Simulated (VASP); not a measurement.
# K (P6/mmm) in VASP: relaxation of cell and atoms with PBE

Aim: the relaxation of cell and atoms of K with PBE.

Program: VASP 6.6.1. These are calculated values, not measurements. Logs are shortened: lines on timing, memory, paths and dates and some standing lists are left out, and cuts for length are marked.

### 1 The cell of the first run

It takes space group P6/mmm (No. 191, hexagonal). The conventional cell has a = 6.717 Å, b = 6.717 Å, c = 3.969 Å, α = 90.00°, β = 90.00°, γ = 120.00°. K (site symmetry 6/mmm) has 14 K at 3.97 to 4.36 Å within 5.2 Å. K (site symmetry -6m2) has 11 K at 3.88 to 4.36 Å within 5.1 Å.

This isn't the form of K at room conditions, which is bcc.

### 2 Relaxation of cell and atoms, PBE, target pressure 2.5 GPa, at which the enthalpy is minimised

File INCAR:

```
SYSTEM = K
PREC     = Accurate       ! precision mode
ENCUT    = 600            ! plane-wave cutoff, eV
EDIFF    = 1E-6           ! SCF threshold, eV
ISMEAR   = -1             ! smearing method
SIGMA    = 0.05           ! smearing width, eV
LREAL    = .FALSE.        ! projectors in reciprocal space
LASPH    = .TRUE.         ! aspherical terms in the spheres
NELM     = 100            ! most SCF steps
ALGO     = Normal         ! electronic algorithm
ISIF     = 3              ! what is computed and relaxed
LWAVE    = .FALSE.        ! write WAVECAR
LCHARG   = .FALSE.        ! write CHGCAR
GGA      = PE             ! functional
IBRION   = 2              ! ionic algorithm
NSW      = 32             ! ionic steps
EDIFFG   = -0.005         ! ionic threshold
PSTRESS  = 25.0
```

File KPOINTS:

```
regular mesh
0
G
  6 6 8
  0 0 0
```

File POSCAR:

```
K
1.0
    6.7166817794      0.0000000000      0.0000000000
   -3.3583408897      5.8168170501      0.0000000000
    0.0000000000      0.0000000000      3.9693760289
K
3
Direct
    0.0000000000      0.0000000000      0.0000000000
    0.3333333333      0.6666666667      0.5000000000
    0.6666666667      0.3333333333      0.5000000000
```

Potentials or basis: VASP PAW PBE potentials, release 64 (K_sv).

Command:

```sh
cat potpaw_PBE.64/K_sv/POTCAR > POTCAR
mpirun -np 1 vasp_std > vasp.out
```

OUTCAR:

```text
SYSTEM = K
   PREC = Accurate
   ENCUT = 600
   EDIFF = 1E-6
   ISMEAR = -1
   LREAL = .FALSE.
   LASPH = .TRUE.
   NELM = 100
   ISIF = 3
   GGA = PE
   IBRION = 2
   NSW = 32
   EDIFFG = -0.005
   PSTRESS = 25.0

 ion  position               nearest neighbor table
   1  0.000  0.000  0.000-
   2  0.333  0.667  0.500-
   3  0.667  0.333  0.500-

  LATTYP: Found a hexagonal cell.
 ALAT       =     6.7166817794
 C/A-ratio  =     0.5909727689

  Lattice vectors:

 A1 = (   6.7166817794,   0.0000000000,   0.0000000000)
 A2 = (  -3.3583408897,   5.8168170501,   0.0000000000)
 A3 = (   0.0000000000,   0.0000000000,   3.9693760289)

Analysis of symmetry for initial positions (statically):
=====================================================================
 Subroutine PRICEL returns:
 Original cell was already a primitive cell.

 Routine SETGRP: Setting up the symmetry group for a
 hexagonal supercell.

 Subroutine GETGRP returns: Found 24 space group operations
 (whereof 24 operations were pure point group operations)
 out of a pool of 24 trial point group operations.

The static configuration has the point symmetry D_6h.

Analysis of symmetry for dynamics (positions and initial velocities):
=====================================================================
 Subroutine PRICEL returns:
 Original cell was already a primitive cell.

 Routine SETGRP: Setting up the symmetry group for a
 hexagonal supercell.

 Subroutine GETGRP returns: Found 24 space group operations
 (whereof 24 operations were pure point group operations)
 out of a pool of 24 trial point group operations.

The dynamic configuration has the point symmetry D_6h.

 Subroutine INISYM returns: Found 24 space group operations
 (whereof 24 operations are pure point group operations),
 and found     1 'primitive' translations

----------------------------------------------------------------------------------------

                                     Primitive cell

  volume of cell :     155.0824

  direct lattice vectors                    reciprocal lattice vectors
     6.716681779  0.000000000  0.000000000     0.148883040  0.085957663  0.000000000
    -3.358340890  5.816817050  0.000000000     0.000000000  0.171915326  0.000000000
     0.000000000  0.000000000  3.969376029     0.000000000  0.000000000  0.251928765

  length of vectors
[... 86 lines left out ...]
   EDIFFG = -.5E-02   stopping-criterion for IOM
   NSW    =     32    number of steps for IOM
   IBRION =      2    ionic relax: 0-MD 1-quasi-New 2-CG
   NFREE  =      1    steps in history (QN), initial steepest desc. (CG)
   ISIF   =      3    stress and relaxation
   ISYM   =      2    0-nonsym 1-usesym 2-fastsym
   POTIM  = 0.5000    time-step for ionic-motion
   TEBEG  =    0.0;   TEEND  =   0.0 temperature during run
   PSTRESS=   25.0 pullay stress
   NELECT =      27.0000    total number of electrons
   NUPDOWN=      -1.0000    fix difference up-down
   EMIN   =  10.00;   EMAX   =-10.00  energy-range for DOS
   EFERMI =   0.00;   METHOD = LEGACY
   ISMEAR =    -1;   SIGMA  =   0.05  broadening in eV -4-tet -1-fermi 0-gaus
   EFERMI_NEDOS =   21; number of points for ismear=-14 and -15
   IALGO  =     38    algorithm
   IMIX   =      4    mixing-type and parameters
     AMIX     =   0.40;   BMIX     =  1.00
     AMIX_MAG =   1.60;   BMIX_MAG =  1.00
  volume/ion in A,a.u.               =      51.69       348.85
  Fermi-wavevector in a.u.,A,eV,Ry     =   0.914131  1.727458 11.369520  0.835636
  Thomas-Fermi vector in A             =   2.038723
   LORBIT       =      0    0 simple, 1 ext, 2 COOP (PROOUT), +10 PAW based schemes
   GGA     = PE    functional components
   LHFCALC =     F    Hartree Fock is set to
   AEXX    =    0.0000 exact exchange contribution
   IVDW    =     0    specifies the selected vdW correction
   LEPSILON=     F    determine dielectric tensor
   LRPA    =     F    only Hartree local field effects (RPA)
 conjugate gradient relaxation of ions
 non-spin polarized calculation
  energy-cutoff  :      600.00
  volume of cell :      155.08
 maximum number of plane-waves:      5218
 NGX is ok and might be reduce to    54

 number of electron      27.0000000 magnetization

 Free energy of the ion-electron system (eV)
  ---------------------------------------------------
  ext. energy  EPLUGINS =         0.00000000
  ---------------------------------------------------
  free energy    TOTEN  =        -2.72376130 eV

  energy without entropy =       -2.70699172  energy(sigma->0) =       -2.71537651

 E-fermi :   0.8539     XC(G=0):  -6.5813

 val. band max:        0.8534047586   @ k =   0.1667   0.1667   0.0000
 cond. band min:       0.9491991164   @ k =   0.3333   0.3333   0.3750
 fundamental gap:      0.0957943579
 Fermi energy:         0.8539419961

 k-point     1 :       0.0000    0.0000    0.0000
  band No.  band energies     occupation
      1     -31.2532      2.00000
      2     -31.2288      2.00000
      3     -31.0973      2.00000
      4     -14.8304      2.00000
      5     -14.8304      2.00000
      6     -14.7100      2.00000
[... 457 lines left out ...]
      4     -14.8213      2.00000
      5     -14.8202      2.00000
      6     -14.7968      2.00000
[... 9 lines left out ...]
     16       2.1092      0.00000
     17       2.4393      0.00000

 [... further k-points ...]

------------------------ aborting loop because EDIFF is reached ----------------------------------------

  FORCE on cell =-STRESS in cart. coord.  units (eV):
  Direction    XX          YY          ZZ          XY          YZ          ZX
  --------------------------------------------------------------------------------------
  -------------------------------------------------------------------------------------
  Total        2.4190919      2.4190919      2.4165373      0.0000000     -0.0000000      0.0000000
  in kB       24.9919721     24.9919721     24.9655799      0.0000000     -0.0000000      0.0000000
  external PRESSURE =      -0.0168253 kB  Pullay stress =      25.0000000 kB

 VOLUME and BASIS-vectors are now :
 -----------------------------------------------------------------------------
  energy-cutoff  :      600.00
  volume of cell :      155.08
      direct lattice vectors                 reciprocal lattice vectors
     6.716681779  0.000000000  0.000000000     0.148883040  0.085957663  0.000000000
    -3.358340890  5.816817050  0.000000000     0.000000000  0.171915326  0.000000000
     0.000000000  0.000000000  3.969376029     0.000000000  0.000000000  0.251928765

 POSITION                                       TOTAL-FORCE (eV/Angst)
 -----------------------------------------------------------------------------------
      0.00000      0.00000      0.00000        -0.000000      0.000000      0.000000
     -0.00000      3.87788      1.98469         0.000000      0.000000      0.000000
      3.35834      1.93894      1.98469        -0.000000     -0.000000      0.000000
 -----------------------------------------------------------------------------------
    total drift:                                0.000000      0.000000      0.000000

  FREE ENERGIE OF THE ION-ELECTRON SYSTEM (eV)
  ---------------------------------------------------
  free  energy   TOTEN  =        -2.7237613006 eV

  energy  without entropy=       -2.7069917211  energy(sigma->0) =       -2.71537651

  enthalpy is  TOTEN    =        -0.3038923537 eV   P V=        2.4198689470

 reached required accuracy - stopping structural energy minimisation
```

OSZICAR:

```text
N       E                     dE             d eps       ncg     rms          rms(c)
DAV:   1     0.213587822149E+03    0.21359E+03   -0.12783E+04  1190   0.148E+03
DAV:   2     0.120760082423E+02   -0.20151E+03   -0.19957E+03  1330   0.386E+02
DAV:   3    -0.202535467879E+01   -0.14101E+02   -0.13808E+02  2115   0.831E+01
DAV:   4    -0.270578639937E+01   -0.68043E+00   -0.67564E+00  1669   0.143E+01
DAV:   5    -0.272739404154E+01   -0.21608E-01   -0.21599E-01  1926   0.222E+00    0.550E+00
DAV:   6    -0.272313327176E+01    0.42608E-02   -0.16114E-02  1773   0.989E-01    0.348E+00
DAV:   7    -0.272379576900E+01   -0.66250E-03   -0.19736E-02  1786   0.102E+00    0.178E-01
DAV:   8    -0.272373008368E+01    0.65685E-04   -0.24115E-03  1752   0.472E-01    0.713E-02
DAV:   9    -0.272374596783E+01   -0.15884E-04   -0.62933E-05  1817   0.540E-02    0.342E-02
DAV:  10    -0.272376107635E+01   -0.15109E-04   -0.23367E-05  1782   0.373E-02    0.619E-03
DAV:  11    -0.272376223534E+01   -0.11590E-05   -0.83385E-07  1162   0.100E-02    0.402E-03
DAV:  12    -0.272376130065E+01    0.93469E-06   -0.18276E-07   887   0.391E-03
   1 F= -.30389235E+00 E0= -.29550756E+00  d E =-.303892E+00
```

CONTCAR:

```text
K
   1.00000000000000
     6.7166817794000000    0.0000000000000000    0.0000000000000000
    -3.3583408897000000    5.8168170501000001    0.0000000000000000
     0.0000000000000000    0.0000000000000000    3.9693760289000002
  K
     3
Direct
     0.0000000000000000    0.0000000000000000    0.0000000000000000
     0.3333333332999970    0.6666666667000030    0.5000000000000000
     0.6666666667000030    0.3333333332999970    0.5000000000000000

  0.00000000E+00  0.00000000E+00  0.00000000E+00
  0.00000000E+00  0.00000000E+00  0.00000000E+00
  0.00000000E+00  0.00000000E+00  0.00000000E+00
```

It took 57 s on 1 thread of AMD EPYC 9R45 (Zen 5), shared host; peak memory 0.29 GiB.

Results:

```
Free energy             : -2.7238 eV
Pressure after relaxing : 2.5 GPa
Band gap on the k mesh  : zero (an odd number of electrons rules out a gap without spin polarisation)
```

Final structure:
```
K
1.0
     6.71668    0.00000    0.00000
    -3.35834    5.81682    0.00000
     0.00000    0.00000    3.96938
K
3
Direct
  0.00000 0.00000 0.00000
  0.33333 0.66667 0.50000
  0.66667 0.33333 0.50000
```

Caveat: the cell is relaxed towards a set pressure, so the run minimises the enthalpy, not the energy.

The gap in the log of VASP goes by the Fermi energy; the results here count the filled bands.